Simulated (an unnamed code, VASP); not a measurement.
## Two plane-wave programs on CuI

```
Cu I
1.0
     2.22778    1.28621    6.84680
    -2.22778    1.28621    6.84680
     0.00000   -2.57242    6.84680
Cu I
2 2
Cartesian
  0.0000 0.0000 2.5323
  0.0000 0.0000 18.0081
  0.0000 0.0000 0.0000
  0.0000 0.0000 10.2702
```

Alike in both runs: functional PBE; k mesh 12 × 12 × 12; occupations gaussian, width 0.1 eV; no spin polarisation.

The unnamed code relaxed the structure, and its values are those at the end. VASP's run is a single point on that final structure, the one shown.

```csv
,VASP,unnamed code
version,VASP 6.6.1,unnamed code
potentials or method,"VASP PAW PBE potentials, release 64 (Cu, I)","scalar-relativistic, plane waves, PAW"
plane-wave cutoff (eV),520,420
valence electrons in the cell,36,72
```

The unnamed code gave:

| Item | Value |
| --- | --- |
| gap on the k mesh at the Fermi level (eV) | none |
| pressure (GPa) | 0.0 |

**Question.** What did VASP give for the same quantities?

**Answer.** gap on the k mesh at the Fermi level (eV): none; pressure (GPa): 0.2.

A gap of «none» marks a metal or a gap that the smearing closes. VASP's potentials hold 36 valence electrons a cell and the unnamed code's 72, so a difference there can come from the potentials and not from the codes.

Spin-orbit coupling is off throughout.

Run times:

- unnamed code: 297 s of wall time on 1 thread of an Arm Neoverse V1, started by `dft run input.yaml --threads 1 --pin off --max-ram 2560MiB --backend cpu --events-out ev --progress --plain --runs-dir out`.

Each time is that of a single run on a host shared with other jobs, which can slow it. The unnamed code's time covers its whole relaxation, of 4 steps. The unnamed code was a development build. These times show the scale of the cost.
